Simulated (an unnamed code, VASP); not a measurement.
## ZrO2: VASP beside the unnamed code

File INCAR:

```
SYSTEM = ZrO2
ALGO = Normal
EDIFF = 1E-6
ENCUT = 600
GGA = PS
GGA_COMPAT = .False.
ISIF = 2
ISMEAR = 0
IVDW = 12
LASPH = .True.
LCHARG = .False.
LREAL = .False.
LWAVE = .False.
NBANDS = 33
NELM = 120
PREC = Accurate
SIGMA = 0.01
```

The input KPOINTS:

```
k-points
0
Gamma
  6 6 6
  0 0 0
```

The input POSCAR:

```
ZrO2
1.0
   -2.0069462706      2.0069462706      5.3475288955
    2.0069462706     -2.0069462706      5.3475288955
    2.0069462706      2.0069462706     -5.3475288955
Zr O
2 4
Direct
    0.7500000000      0.2500000000      0.5000000000
    0.0000000000      0.0000000000      0.0000000000
    0.5486260731      0.0486260731      0.5000000000
    0.7986260731      0.7986260731      0.0000000000
    0.2013739269      0.2013739269      0.0000000000
    0.9513739269      0.4513739269      0.5000000000
```

Input for the unnamed code:

```yaml
crystal:
  lattice:
    - [-2.0069462706, 2.0069462706, 5.3475288955]
    - [2.0069462706, -2.0069462706, 5.3475288955]
    - [2.0069462706, 2.0069462706, -5.3475288955]
  atoms:
    - { symbol: Zr, position: [0.75, 0.25, 0.5] }
    - { symbol: Zr, position: [0.0, 0.0, 0.0] }
    - { symbol: O, position: [0.5486260731, 0.0486260731, 0.5] }
    - { symbol: O, position: [0.7986260731, 0.7986260731, 0.0] }
    - { symbol: O, position: [0.2013739269, 0.2013739269, 0.0] }
    - { symbol: O, position: [0.9513739269, 0.4513739269, 0.5] }
kpoints:
  mp_grid: { grid: [6, 6, 6] }
hamiltonian:
  xc: pbesol
  dispersion: d3bj
scf:
  occupations: { method: fixed }
  n_extra_bands: 5
output:
  forces: true
  stress: true
  eigenvalues: true
```

Alike in both runs: task single point; functional PBEsol; dispersion D3(BJ); k mesh 6 × 6 × 6; no spin polarisation.

|  | VASP | unnamed code |
| --- | --- | --- |
| version | VASP 6.6.1 | unnamed code |
| potentials or method | VASP PAW PBE potentials, release 64 (Zr_sv, O) | plane waves |
| plane-wave cutoff (eV) | 600 | 420 |
| occupations | gaussian, width 0.01 eV | fixed |
| valence electrons in the cell | 48 | 48 |

|  | VASP | unnamed code | unnamed code less VASP |
| --- | --- | --- | --- |
| gap on the k mesh at the Fermi level (eV) | 3.87 | 3.87 | +0.004 |
| pressure (GPa) | -4.1 | -4.3 | -0.22 |
| traceless stress, the component that is largest in VASP (GPa) | -0.14 | -0.18 | -0.037 |
| rms of the force components (eV/Å) | 0.021 | 0.023 | +0.0023 |

VASP's potentials were made for PBE, not for PBEsol. Atom by atom the forces differ by 0.002 eV/Å (rms over components).

How long it took:

|  | VASP | unnamed code |
| --- | --- | --- |
| wall time | not given | 2.7 s |
| run on | 1 core | 4 threads |
| processor | Intel Xeon 8259CL | Arm Neoverse V1 |
| launch command | `mpirun -np 1 vasp_std > vasp.out` | `dft run input.yaml --threads 4 --pin off --max-ram 4608MiB --backend cpu --events-out ev --progress --plain --runs-dir out` |

Each run was timed once on a shared host, so it is rough. A time includes anything else that the run computed. The unnamed code was a development build.
